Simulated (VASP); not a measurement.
# CaLuBi2O4 (P4/mmm) in VASP: single point with PBE

Aim: the single point of CaLuBi2O4 with PBE.

Everything below comes from runs of VASP 6.6.1. Logs are shortened: lines on timing, memory, paths and dates and some standing lists are left out, and cuts for length are marked.

## 1. The cell of the first run

It takes space group P4/mmm (No. 123, tetragonal). Conventional cell: a = 3.801 Å, b = 3.801 Å, c = 9.025 Å, α = 90.00°, β = 90.00°, γ = 90.00°. Lu (site symmetry 4/mmm) has 8 O at 2.31 Å within 3.1 Å. Bi (site symmetry 4mm) has 4 O at 2.21 Å within 2.9 Å. O (site symmetry 2mm) has 2 Bi at 2.21 Å and 2 Lu at 2.31 Å and 5 O at 2.64 to 2.69 Å within 2.9 Å. Ca (site symmetry 4/mmm) has 8 Bi at 3.39 Å and 8 O at 3.72 Å and 4 Ca at 3.80 Å and 2 Lu at 4.51 Å within 4.6 Å.

## 2. Single point, PBE

Input file INCAR:

```
ALGO = Normal ; EDIFF = 1E-6
ENCUT = 600 ; GGA = PE
GGA_COMPAT = False ; ISIF = 2
ISMEAR = -1 ; LASPH = True
LCHARG = True ; LELF = True
LREAL = False ; LVHAR = True
LWAVE = False ; NBANDS = 54
NELM = 120 ; PREC = Accurate
SIGMA = 0.1
```

Input file KPOINTS:

```
k-points
0
Gamma
  5 5 2
```

Input file POSCAR:

```
CaLuBi2O4
1.0
    3.8008660000      0.0000000000      0.0000000000
    0.0000000000      3.8008660000      0.0000000000
    0.0000000000      0.0000000000      9.0251760000
Lu Bi O Ca
1 2 4 1
Direct
    0.0000000000      0.0000000000      0.0000000000
    0.5000000000      0.5000000000      0.7293000000
    0.5000000000      0.5000000000      0.2707000000
    0.5000000000      0.0000000000      0.8540000000
    0.0000000000      0.5000000000      0.8540000000
    0.5000000000      0.0000000000      0.1460000000
    0.0000000000      0.5000000000      0.1460000000
    0.0000000000      0.0000000000      0.5000000000
```

Potentials or basis: VASP PAW PBE potentials, release 64 (Lu, Bi_d, O, Ca_sv).

Command:

```
> cat potpaw_PBE.64/Lu/POTCAR potpaw_PBE.64/Bi_d/POTCAR potpaw_PBE.64/O/POTCAR potpaw_PBE.64/Ca_sv/POTCAR > POTCAR
> mpirun -np 1 vasp_std > vasp.out
```

OUTCAR:

```text
EDIFF = 1E-6
   ENCUT = 600
   GGA = PE
   ISIF = 2
   ISMEAR = -1
   LASPH = True
   LREAL = False
   NELM = 120
   PREC = Accurate

 ion  position               nearest neighbor table
   1  0.000  0.000  0.000-   4 2.31   5 2.31   6 2.31   7 2.31   5 2.31   7 2.31   4 2.31   6 2.31
                             2 3.63   3 3.63   2 3.63   3 3.63   2 3.63   3 3.63   2 3.63   3 3.63
   2  0.500  0.500  0.729-   4 2.21   5 2.21   4 2.21   5 2.21   8 3.39   8 3.39   8 3.39   8 3.39
                             1 3.63   1 3.63   1 3.63   1 3.63
   3  0.500  0.500  0.271-   6 2.21   7 2.21   6 2.21   7 2.21   8 3.39   8 3.39   8 3.39   8 3.39
                             1 3.63   1 3.63   1 3.63   1 3.63
   4  0.500  0.000  0.854-   2 2.21   2 2.21   1 2.31   1 2.31
   5  0.000  0.500  0.854-   2 2.21   2 2.21   1 2.31   1 2.31
   6  0.500  0.000  0.146-   3 2.21   3 2.21   1 2.31   1 2.31
   7  0.000  0.500  0.146-   3 2.21   3 2.21   1 2.31   1 2.31
   8  0.000  0.000  0.500-   2 3.39   3 3.39   2 3.39   3 3.39   2 3.39   3 3.39   2 3.39   3 3.39

  LATTYP: Found a simple tetragonal cell.
 ALAT       =     3.8008660000
 C/A-ratio  =     2.3745051786

  Lattice vectors:

 A1 = (   3.8008660000,   0.0000000000,   0.0000000000)
 A2 = (   0.0000000000,   3.8008660000,   0.0000000000)
 A3 = (   0.0000000000,   0.0000000000,   9.0251760000)

Analysis of symmetry for initial positions (statically):
=====================================================================
 Subroutine PRICEL returns:
 Original cell was already a primitive cell.

 Routine SETGRP: Setting up the symmetry group for a
 simple tetragonal supercell.

 Subroutine GETGRP returns: Found 16 space group operations
 (whereof 16 operations were pure point group operations)
 out of a pool of 16 trial point group operations.

The static configuration has the point symmetry D_4h.

Analysis of symmetry for dynamics (positions and initial velocities):
=====================================================================
 Subroutine PRICEL returns:
 Original cell was already a primitive cell.

 Routine SETGRP: Setting up the symmetry group for a
 simple tetragonal supercell.

 Subroutine GETGRP returns: Found 16 space group operations
 (whereof 16 operations were pure point group operations)
 out of a pool of 16 trial point group operations.

The dynamic configuration has the point symmetry D_4h.

 Subroutine INISYM returns: Found 16 space group operations
 (whereof 16 operations are pure point group operations),
 and found     1 'primitive' translations

----------------------------------------------------------------------------------------

                                     Primitive cell

  volume of cell :     130.3829

  direct lattice vectors                    reciprocal lattice vectors
     3.800866000  0.000000000  0.000000000     0.263097936  0.000000000  0.000000000
     0.000000000  3.800866000  0.000000000     0.000000000  0.263097936  0.000000000
     0.000000000  0.000000000  9.025176000     0.000000000  0.000000000  0.110801163

  length of vectors
     3.800866000  3.800866000  9.025176000     0.263097936  0.263097936  0.110801163

  position of ions in fractional coordinates (direct lattice)
     0.000000000  0.000000000  0.000000000
     0.500000000  0.500000000  0.729300000
     0.500000000  0.500000000  0.270700000
     0.500000000  0.000000000  0.854000000
     0.000000000  0.500000000  0.854000000
     0.500000000  0.000000000  0.146000000
     0.000000000  0.500000000  0.146000000
     0.000000000  0.000000000  0.500000000

  ion indices of the primitive-cell ions
   primitive index   ion index
                 1           1
                 2           2
                 3           3
                 4           4
                 5           5
                 6           6
                 7           7
                 8           8

----------------------------------------------------------------------------------------

 KPOINTS: k-points

Automatic generation of k-mesh.
 Grid dimensions read from file:
 generate k-points for:    5    5    2

 Generating k-lattice:

  Cartesian coordinates                     Fractional coordinates (reciprocal lattice)
     0.052619587  0.000000000  0.000000000     0.200000000  0.000000000  0.000000000
     0.000000000  0.052619587  0.000000000     0.000000000  0.200000000  0.000000000
     0.000000000  0.000000000  0.055400582     0.000000000  0.000000000  0.500000000

  Length of vectors
     0.052619587  0.052619587  0.055400582

  Shift w.r.t. Gamma in fractional coordinates (k-lattice)
     0.000000000  0.000000000  0.000000000

 Subroutine IBZKPT returns following result:
 ===========================================

 Found     12 irreducible k-points:

 Following reciprocal coordinates:
            Coordinates               Weight
  0.000000  0.000000  0.000000      1.000000
  0.200000  0.000000  0.000000      4.000000
  0.400000  0.000000  0.000000      4.000000
  0.200000  0.200000  0.000000      4.000000
  0.400000  0.200000  0.000000      8.000000
  0.400000  0.400000  0.000000      4.000000
  0.000000  0.000000  0.500000      1.000000
  0.200000  0.000000  0.500000      4.000000
  0.400000  0.000000  0.500000      4.000000
  0.200000  0.200000  0.500000      4.000000
  0.400000  0.200000  0.500000      8.000000
  0.400000  0.400000  0.500000      4.000000
   k-points           NKPTS =     12   k-points in BZ     NKDIM =     12   number of bands    NBANDS=     54
   number of dos      NEDOS =    301   number of ions     NIONS =      8
   total plane-waves  NPLWV =  64800
   dimension x,y,z NGX =    30 NGY =   30 NGZ =   72
   dimension x,y,z NGXF=    60 NGYF=   60 NGZF=  144
   ions per type =               1   2   4   1
   NGX,Y,Z   is equivalent  to a cutoff of  13.12, 13.12, 13.26 a.u.
   NGXF,Y,Z  is equivalent  to a cutoff of  26.24, 26.24, 26.53 a.u.
 SYSTEM =  unknown system
   PREC   = accura    normal or accurate (medium, high low for compatibility)
   ISTART =      0    job   : 0-new  1-cont  2-samecut
   ICHARG =      2    charge: 1-file 2-atom 10-const
   ISPIN  =      1    spin polarized calculation?
   LNONCOLLINEAR =      F non collinear calculations
   LSORBIT =      F    spin-orbit coupling
   LASPH  =      T    aspherical Exc in radial PAW
   ENCUT  =  600.0 eV  44.10 Ry    6.64 a.u.   7.59  7.59 18.03*2*pi/ulx,y,z
   NELM   =    120;   NELMIN=  2; NELMDL= -5     # of ELM steps
   EDIFF  = 0.1E-05   stopping-criterion for ELM
   LREAL  =      F    real-space projection
   EDIFFG = 0.1E-04   stopping-criterion for IOM
   NSW    =      0    number of steps for IOM
   IBRION =     -1    ionic relax: 0-MD 1-quasi-New 2-CG
   NFREE  =      0    steps in history (QN), initial steepest desc. (CG)
   ISIF   =      2    stress and relaxation
   ISYM   =      2    0-nonsym 1-usesym 2-fastsym
   POTIM  = 0.5000    time-step for ionic-motion
   TEBEG  =    0.0;   TEEND  =   0.0 temperature during run
   PSTRESS=    0.0 pullay stress
   NELECT =      89.0000    total number of electrons
   NUPDOWN=      -1.0000    fix difference up-down
   EMIN   =  10.00;   EMAX   =-10.00  energy-range for DOS
   EFERMI =   0.00;   METHOD = LEGACY
   ISMEAR =    -1;   SIGMA  =   0.10  broadening in eV -4-tet -1-fermi 0-gaus
   EFERMI_NEDOS =   21; number of points for ismear=-14 and -15
   IALGO  =     38    algorithm
   IMIX   =      4    mixing-type and parameters
     AMIX     =   0.40;   BMIX     =  1.00
     AMIX_MAG =   1.60;   BMIX_MAG =  1.00
  volume/ion in A,a.u.               =      16.30       109.98
  Fermi-wavevector in a.u.,A,eV,Ry     =   1.441444  2.723935 28.269668  2.077762
  Thomas-Fermi vector in A             =   2.560076
   LORBIT       =      0    0 simple, 1 ext, 2 COOP (PROOUT), +10 PAW based schemes
   GGA     = PE    functional components
   LHFCALC =     F    Hartree Fock is set to
   AEXX    =    0.0000 exact exchange contribution
   IVDW    =     0    specifies the selected vdW correction
   LEPSILON=     F    determine dielectric tensor
   LRPA    =     F    only Hartree local field effects (RPA)
 non-spin polarized calculation
  energy-cutoff  :      600.00
  volume of cell :      130.38
 maximum number of plane-waves:      4388
 NGX is ok and might be reduce to    30

 number of electron      89.0000047 magnetization

 Free energy of the ion-electron system (eV)
  ---------------------------------------------------
  ext. energy  EPLUGINS =         0.00000000
  ---------------------------------------------------
  free energy    TOTEN  =       -45.71985567 eV

  energy without entropy =      -45.59871425  energy(sigma->0) =      -45.65928496

 E-fermi :   7.0931     XC(G=0): -10.8527

 val. band max:        7.0858959513   @ k =   0.2000   0.2000   0.0000
 cond. band min:       7.1153853660   @ k =   0.4000   0.2000   0.5000
 fundamental gap:      0.0294894147
 Fermi energy:         7.0931424584

 k-point     1 :       0.0000    0.0000    0.0000
  band No.  band energies     occupation
      1     -48.5545      2.00000
      2     -34.9364      2.00000
      3     -19.5441      2.00000
      4     -19.2959      2.00000
      5     -19.2959      2.00000
      6     -17.0736      2.00000
[... 46 lines left out ...]
     53      10.9710      0.00000
     54      11.3473      0.00000

 k-point     2 :       0.2000    0.0000    0.0000
  band No.  band energies     occupation
      1     -48.5532      2.00000
      2     -34.9339      2.00000
      3     -19.5121      2.00000
      4     -19.4106      2.00000
      5     -19.2915      2.00000
      6     -17.0382      2.00000
[... 46 lines left out ...]
     53      11.3648      0.00000
     54      11.4552      0.00000
[... 511 lines left out ...]
     53      11.2993      0.00000
     54      11.6687      0.00000

 k-point    12 :       0.4000    0.4000    0.5000
  band No.  band energies     occupation
      1     -48.5478      2.00000
      2     -34.9232      2.00000
      3     -19.5719      2.00000
      4     -19.5703      2.00000
      5     -19.3715      2.00000
      6     -16.9907      2.00000
[... 46 lines left out ...]
     53      11.3054      0.00000
     54      11.9034      0.00000

------------------------ aborting loop because EDIFF is reached ----------------------------------------

  FORCE on cell =-STRESS in cart. coord.  units (eV):
  Direction    XX          YY          ZZ          XY          YZ          ZX
  --------------------------------------------------------------------------------------
  -------------------------------------------------------------------------------------
  Total       11.3112163     11.3112163     10.5610239      0.0000000      0.0000000     -0.0000000
  in kB      138.9949721    138.9949721    129.7764265      0.0000000      0.0000000     -0.0000000
  external PRESSURE =     135.9221236 kB  Pullay stress =       0.0000000 kB

 VOLUME and BASIS-vectors are now :
 -----------------------------------------------------------------------------
  energy-cutoff  :      600.00
  volume of cell :      130.38
      direct lattice vectors                 reciprocal lattice vectors
     3.800866000  0.000000000  0.000000000     0.263097936  0.000000000  0.000000000
     0.000000000  3.800866000  0.000000000     0.000000000  0.263097936  0.000000000
     0.000000000  0.000000000  9.025176000     0.000000000  0.000000000  0.110801163

 POSITION                                       TOTAL-FORCE (eV/Angst)
 -----------------------------------------------------------------------------------
      0.00000      0.00000      0.00000         0.000000     -0.000000      0.000000
      1.90043      1.90043      6.58206        -0.000000      0.000000     -1.273044
      1.90043      1.90043      2.44312        -0.000000      0.000000      1.273044
      1.90043      0.00000      7.70750         0.000000      0.000000      0.388749
      0.00000      1.90043      7.70750         0.000000      0.000000      0.388749
      1.90043      0.00000      1.31768         0.000000     -0.000000     -0.388749
      0.00000      1.90043      1.31768         0.000000      0.000000     -0.388749
      0.00000      0.00000      4.51259         0.000000     -0.000000      0.000000
 -----------------------------------------------------------------------------------
    total drift:                                0.000000      0.000000      0.000000

  FREE ENERGIE OF THE ION-ELECTRON SYSTEM (eV)
  ---------------------------------------------------
  free  energy   TOTEN  =       -45.7198556739 eV

  energy  without entropy=      -45.5987142505  energy(sigma->0) =      -45.65928496
```

Run time: 2.7 min. Hardware: 1 thread of Intel Xeon 8481C, shared host; peak memory 0.31 GiB.

Results:

| Quantity | Value |
| --- | --- |
| Free energy | -45.7199 eV |
| Pressure | 13.6 GPa |
| Largest force | 1.273 eV/Å |
| Band gap on the k mesh | zero (an odd number of electrons rules out a gap without spin polarisation) |

Forces on the atoms (eV/Å):
```
Lu   0.000  0.000  0.000
Bi   0.000  0.000 -1.273
Bi   0.000  0.000  1.273
O    0.000  0.000  0.389
O    0.000  0.000  0.389
O    0.000  0.000 -0.389
O    0.000  0.000 -0.389
Ca   0.000  0.000  0.000
```

Stress tensor (GPa, compression positive):
```
13.90  0.00  0.00
 0.00 13.90  0.00
 0.00  0.00 12.98
```

Levels at points of the mesh, in eV from the Fermi level:
| k point | band 42 | band 43 | band 44 | band 45 | band 46 | band 47 |
| --- | --- | --- | --- | --- | --- | --- |
| (0.00, 0.00, 0.00) | -2.82 | -2.49 | -2.43 | 0.41 | 0.47 | 1.42 |
| (0.00, 0.00, 0.50) | -2.86 | -2.84 | -1.49 | -0.08 | 0.52 | 1.53 |

Caveat: the cell stands under pressure; spin-orbit coupling is left out, which moves the levels of the heavy elements; an odd number of electrons without spin polarisation forces a metal; a magnetic or distorted state may lie lower.

The gap in the log of VASP goes by the Fermi energy; the results here count the filled bands.